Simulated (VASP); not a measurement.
# PbF2 (Fm-3m) in VASP: G0W0 quasiparticle levels with PBE

Aim: the G0W0 quasiparticle levels of PbF2 with PBE.

Everything below comes from runs of VASP 6.6.1. Logs are shortened: lines on timing, memory, paths and dates and some standing lists are left out, and cuts for length are marked.

**1. The cell of the first run**

It takes space group Fm-3m (No. 225, cubic). Conventional cell: a = 5.892 Å, b = 5.892 Å, c = 5.892 Å, α = 90.00°, β = 90.00°, γ = 90.00°. Pb (site symmetry m-3m) has 8 F at 2.55 Å within 3.4 Å. F (site symmetry -43m) has 4 Pb at 2.55 Å and 6 F at 2.95 Å within 3.4 Å.

**2. G0W0 quasiparticle levels, PBE**

POSCAR reads:

```
PbF2
1.0
    0.0000000000      2.9458082858      2.9458082858
    2.9458082858      0.0000000000      2.9458082858
    2.9458082858      2.9458082858      0.0000000000
Pb F
1 2
Direct
    0.0000000000      0.0000000000      0.0000000000
    0.2500000000      0.2500000000      0.2500000000
    0.7500000000      0.7500000000      0.7500000000
```

INCAR.step1 reads:

```
SYSTEM = PbF2
  PREC = Accurate
  ENCUT = 500
  EDIFF = 1E-8
  ISMEAR = 0
  SIGMA = 0.01
  LREAL = .FALSE.
  LASPH = .TRUE.
  NELM = 80
  ALGO = Normal
  LWAVE = .TRUE.
  LCHARG = .FALSE.
  GGA = PE
```

INCAR.step2 reads:

```
SYSTEM = PbF2
  PREC = Accurate
  ENCUT = 500
  EDIFF = 1E-8
  ISMEAR = 0
  SIGMA = 0.01
  LREAL = .FALSE.
  LASPH = .TRUE.
  NELM = 1
  ALGO = Exact
  LWAVE = .TRUE.
  LCHARG = .FALSE.
  GGA = PE
  NBANDS = 228
  LOPTICS = .TRUE.
  ISTART = 1
```

INCAR.step3 reads:

```
SYSTEM = PbF2
  PREC = Accurate
  ENCUT = 500
  EDIFF = 1E-8
  ISMEAR = 0
  SIGMA = 0.01
  LREAL = .FALSE.
  LASPH = .TRUE.
  ALGO = EVGW0
  LWAVE = .FALSE.
  LCHARG = .FALSE.
  GGA = PE
  NELMGW = 1
  NBANDS = 228
  ENCUTGW = 150.0
  NOMEGA = 96
  PRECFOCK = Fast
  ISTART = 1
  NBANDSGW = 23
  OMEGAMAX = 20
```

KPOINTS reads:

```
regular mesh
0
G
  4 4 4
  0 0 0
```

Potentials or basis: VASP PAW PBE potentials, release 64 (Pb_d_GW, F_GW).

The run is started by

```
$ cat potpaw_PBE.64/Pb_d_GW/POTCAR potpaw_PBE.64/F_GW/POTCAR > POTCAR
$ cp INCAR.step1 INCAR
$ mpirun -np 1 vasp_std > vasp.out
$ cp INCAR.step2 INCAR
$ mpirun -np 1 vasp_std > vasp.out
$ cp INCAR.step3 INCAR
$ mpirun -np 1 vasp_std > vasp.out
```

OUTCAR:

```text
SYSTEM = PbF2
   PREC = Accurate
   ENCUT = 500
   EDIFF = 1E-8
   ISMEAR = 0
   LREAL = .FALSE.
   LASPH = .TRUE.
   GGA = PE
   NELMGW = 1
   ENCUTGW = 150.0
   PRECFOCK = Fast
   ISTART = 1

 ion  position               nearest neighbor table
   1  0.000  0.000  0.000-
   2  0.250  0.250  0.250-
   3  0.750  0.750  0.750-

  LATTYP: Found a face centered cubic cell.
 ALAT       =     5.8916165716

  Lattice vectors:

 A1 = (   0.0000000000,   2.9458082858,   2.9458082858)
 A2 = (   2.9458082858,   0.0000000000,   2.9458082858)
 A3 = (   2.9458082858,   2.9458082858,   0.0000000000)

Analysis of symmetry for initial positions (statically):
=====================================================================
 Subroutine PRICEL returns:
 Original cell was already a primitive cell.

 Routine SETGRP: Setting up the symmetry group for a
 face centered cubic supercell.

 Subroutine GETGRP returns: Found 48 space group operations
 (whereof 48 operations were pure point group operations)
 out of a pool of 48 trial point group operations.

The static configuration has the point symmetry O_h .

Analysis of symmetry for dynamics (positions and initial velocities):
=====================================================================
 Subroutine PRICEL returns:
 Original cell was already a primitive cell.

 Routine SETGRP: Setting up the symmetry group for a
 face centered cubic supercell.

 Subroutine GETGRP returns: Found 48 space group operations
 (whereof 48 operations were pure point group operations)
 out of a pool of 48 trial point group operations.

The dynamic configuration has the point symmetry O_h .

 Subroutine INISYM returns: Found 48 space group operations
 (whereof 48 operations are pure point group operations),
 and found     1 'primitive' translations

----------------------------------------------------------------------------------------

                                     Primitive cell

  volume of cell :      51.1262

  direct lattice vectors                    reciprocal lattice vectors
     0.000000000  2.945808286  2.945808286    -0.169732702  0.169732702  0.169732702
     2.945808286  0.000000000  2.945808286     0.169732702 -0.169732702  0.169732702
[... 34 lines left out ...]
  Shift w.r.t. Gamma in fractional coordinates (k-lattice)
     0.000000000  0.000000000  0.000000000

 Subroutine IBZKPT returns following result:
 ===========================================

 Found      8 irreducible k-points:

 Following reciprocal coordinates:
            Coordinates               Weight
  0.000000  0.000000  0.000000      1.000000
  0.250000  0.000000  0.000000      8.000000
  0.500000  0.000000  0.000000      4.000000
  0.250000  0.250000  0.000000      6.000000
  0.500000  0.250000  0.000000     24.000000
 -0.250000  0.250000  0.000000     12.000000
  0.500000  0.500000  0.000000      3.000000
 -0.250000  0.500000  0.250000      6.000000
   k-points           NKPTS =      8   k-points in BZ     NKDIM =     64   number of bands    NBANDS=    228
   number of dos      NEDOS =    301   number of ions     NIONS =      3
   total plane-waves  NPLWV =  27000
   dimension x,y,z NGX =    30 NGY =   30 NGZ =   30
   dimension x,y,z NGXF=    60 NGYF=   60 NGZF=   60
   ions per type =               1   2
   NGX,Y,Z   is equivalent  to a cutoff of  11.97, 11.97, 11.97 a.u.
   NGXF,Y,Z  is equivalent  to a cutoff of  23.94, 23.94, 23.94 a.u.
 SYSTEM =  PbF2
   PREC   = accura    normal or accurate (medium, high low for compatibility)
   ISTART =      1    job   : 0-new  1-cont  2-samecut
   ICHARG =      0    charge: 1-file 2-atom 10-const
   ISPIN  =      1    spin polarized calculation?
   LNONCOLLINEAR =      F non collinear calculations
   LSORBIT =      F    spin-orbit coupling
   LASPH  =      T    aspherical Exc in radial PAW
   ENCUT  =  500.0 eV  36.75 Ry    6.06 a.u.   7.60  7.60  7.60*2*pi/ulx,y,z
   NELM   =     60;   NELMIN=  2; NELMDL=  0     # of ELM steps
   EDIFF  = 0.1E-07   stopping-criterion for ELM
   LREAL  =      F    real-space projection
   EDIFFG = 0.1E-06   stopping-criterion for IOM
   NSW    =      0    number of steps for IOM
   IBRION =     -1    ionic relax: 0-MD 1-quasi-New 2-CG
   NFREE  =      0    steps in history (QN), initial steepest desc. (CG)
   ISIF   =      0    stress and relaxation
   ISYM   =      3    0-nonsym 1-usesym 2-fastsym
   POTIM  = 0.5000    time-step for ionic-motion
   TEBEG  =    0.0;   TEEND  =   0.0 temperature during run
   PSTRESS=    0.0 pullay stress
   NELECT =      30.0000    total number of electrons
   NUPDOWN=      -1.0000    fix difference up-down
   EMIN   =  10.00;   EMAX   =-10.00  energy-range for DOS
   EFERMI =   0.00;   METHOD = LEGACY
   ISMEAR =     0;   SIGMA  =   0.01  broadening in eV -4-tet -1-fermi 0-gaus
   EFERMI_NEDOS =   21; number of points for ismear=-14 and -15
   IALGO  =     38    algorithm
   IMIX   =      4    mixing-type and parameters
     AMIX     =   0.40;   BMIX     =  1.00
     AMIX_MAG =   1.60;   BMIX_MAG =  1.00
  volume/ion in A,a.u.               =      17.04       115.01
  Fermi-wavevector in a.u.,A,eV,Ry     =   1.370569  2.589999 25.557976  1.878458
  Thomas-Fermi vector in A             =   2.496343
   LORBIT       =      0    0 simple, 1 ext, 2 COOP (PROOUT), +10 PAW based schemes
   GGA     = PE    functional components
   LHFCALC =     T    Hartree Fock is set to
   PRECFOCK=fast      Normal, Fast or Accurate (Low or Medium for compatibility)
   ENCUT4O =  -1.0   cutoff for four orbital integrals eV
   NKREDX  =     1    reduce k-point grid by
   NKREDY  =     1    reduce k-point grid by
   NKREDZ  =     1    reduce k-point grid by
   AEXX    =    1.0000 exact exchange contribution
   HFSCREEN=    0.0000 screening length (either q_TF or 0.3 A-1)
   HFSCREENC=   0.0000 screening length for correlation (either q_TF or 0.3 A-1)
   ENCUTFOCK=  -1.0 apply spherical cutoff to Coloumb kernel
   IVDW    =     0    specifies the selected vdW correction
   LEPSILON=     F    determine dielectric tensor
   LRPA    =     F    only Hartree local field effects (RPA)
   LRPAFORCE           =     F    calculate RPA forces
   ENCUTGW             = 150.0    cutoff for response function in eV
   ENCUTGWSOFT         = 120.0    soft cutoff for Coulomb kernel in GW response function in eV
   ENCUTLF             =  -1.0    cutoff for local field effects
   NELMGW              =     1    number of iterations in solving QP/BSE equation
   NELMHF              =     1    number of iterations in the inner HF iteration
   NKREDLFX            =     1    NKREDLFY  =   1   NKREDLFZ  =   1
 non-spin polarized calculation
 Gauss-broadening in eV      SIGMA  =   0.01
  energy-cutoff  :      500.00
  volume of cell :       51.13
 maximum number of plane-waves:      1316
  NGX = 18; NGY = 18; NGZ = 18
   NGX = 15   NGY = 15   NGZ = 15
 maximum number of plane-waves:       222
 NGX is ok and might be reduce to    18

 QP shifts <psi_nk| G(iteration)W_0 |psi_nk>: iteration 1
 for sc-GW calculations column KS-energies equals QP-energies in previous step
 and V_xc(KS)=  KS-energies - (<T + V_ion + V_H > + <T+V_H+V_ion>^1  + <V_x>^1)

 k-point   1 :       0.0000    0.0000    0.0000
  band No.  KS-energies  QP-energies   sigma(KS)   V_xc(KS)     V^pw_x(r,r')   Z            occupation Imag(sigma)

      1    -136.6626    -164.1847     -29.4348       5.4438     -36.1843       0.7891       2.0000       0.5452
      2     -20.8904     -23.5656     -26.1344     -22.2840     -36.3378       0.6948       2.0000       0.9824
      3     -20.2460     -22.7120     -27.0759     -23.3280     -37.3788       0.6580       2.0000       0.8600
      4     -14.0625     -23.5238     -21.5035      -9.9296     -25.3689       0.8175       2.0000       0.2370
      5     -14.0625     -23.5238     -21.5035      -9.9296     -25.3689       0.8175       2.0000       0.2370
      6     -14.0625     -23.5238     -21.5035      -9.9296     -25.3689       0.8175       2.0000       0.2370
[... 204 lines left out ...]
     22      16.5858      17.1830      -8.9492      -9.6685      -4.2698       0.8302       0.0000      -0.3320
     23      18.8672      19.3112      -7.9017      -8.4231      -3.2292       0.8517       0.0000      -0.4415
```

OUTCAR.step1:

```text
SYSTEM = PbF2
   PREC = Accurate
   ENCUT = 500
   EDIFF = 1E-8
   ISMEAR = 0
   LREAL = .FALSE.
   LASPH = .TRUE.
   NELM = 80
[... 379 lines left out ...]
      0.00000      0.00000      0.00000         0.000000     -0.000000      0.000000
      1.47290      1.47290      1.47290         0.000000      0.000000      0.000000
      4.41871      4.41871      4.41871        -0.000000     -0.000000     -0.000000
 -----------------------------------------------------------------------------------
    total drift:                                0.000000     -0.000000      0.000000

  FREE ENERGIE OF THE ION-ELECTRON SYSTEM (eV)
  ---------------------------------------------------
  free  energy   TOTEN  =       -14.3190359379 eV

  energy  without entropy=      -14.3190359379  energy(sigma->0) =      -14.31903594
```

Run time: 21 min. Hardware: 1 thread of Intel Xeon 8259CL, shared host; peak memory 0.66 GiB.

Results:

```yaml
Quasiparticle_gap: 6.17 eV
Least_direct_quasiparticle_gap: 6.49 eV
Band_gap_of_the_starting_levels_on_the_mesh: 4.42 eV
Least_direct_gap_of_the_starting_levels_on_the_mesh: 4.56 eV
```

Caveat: the k points lie up to 0.46 Å⁻¹ apart; bands, screening cutoff and mesh are small and nothing is extrapolated, so the quasiparticle values aren't converged; spin-orbit coupling is left out, which moves the levels of the heavy elements.
